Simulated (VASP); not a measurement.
# MoS2: single point with PBE

MoS2:

```
Mo S
1.0
     1.58759    0.91660    6.19394
    -1.58759    0.91660    6.19394
     0.00000   -1.83319    6.19394
Mo S
1 2
Direct
  0.99999 0.99999 0.99999
  0.41700 0.41700 0.41700
  0.24968 0.24968 0.24968
```

* Program: VASP 6.6.1
* Task: single point
* Functional: PBE
* Potentials or basis: VASP PAW PBE potentials, release 64 (Mo_sv, S)
* Cutoff: 500 eV
* k mesh: 6 × 6 × 6
* Occupations: gaussian, width 0.01 eV
* Spin: no spin polarisation
* Dipole correction: no
* Further INCAR settings: ALGO = Normal; EDIFF = 1e-06; NBANDS = 20

```
Pressure               : 2.3 GPa
Largest force          : 0.103 eV/Å
Band gap on the k mesh : 0.97 eV, indirect (least direct gap 1.69 eV)
```

Forces on the atoms (eV/Å):
```
Mo   0.000  0.000  0.001
S    0.000  0.000  0.101
S    0.000  0.000 -0.103
```

Stress tensor (GPa, compression positive):
```
1.81 0.00 0.00
0.00 1.81 0.00
0.00 0.00 3.17
```

Levels at points of the mesh, in eV from the valence-band top:
```
           k point  band 9  band 10  band 11  band 12  band 13  band 14  band 15  band 16  band 17  band 18
(0.00, 0.00, 0.00)   -3.33    -2.23    -2.23    -1.25    -1.12     2.04     2.04     2.41     2.41     5.49
(0.50, 0.00, 0.00)   -4.94    -3.93    -2.33    -1.60    -1.42     1.60     2.02     3.46     3.47     5.30
(0.50, 0.50, 0.00)   -4.66    -3.86    -2.87    -1.78    -1.26     1.56     2.14     3.02     3.86     6.02
(0.50, 0.50, 0.50)   -3.35    -3.35    -2.21    -2.21     0.00     2.13     2.13     2.29     2.29     5.62
```

It took 50 s on 1 thread of Intel(R) Xeon(R) 6975P-C (Granite Rapids), on a shared host, peak memory 0.31 GiB.

A k mesh can miss the band edges. As with any semilocal functional, this PBE gap is likely too small.
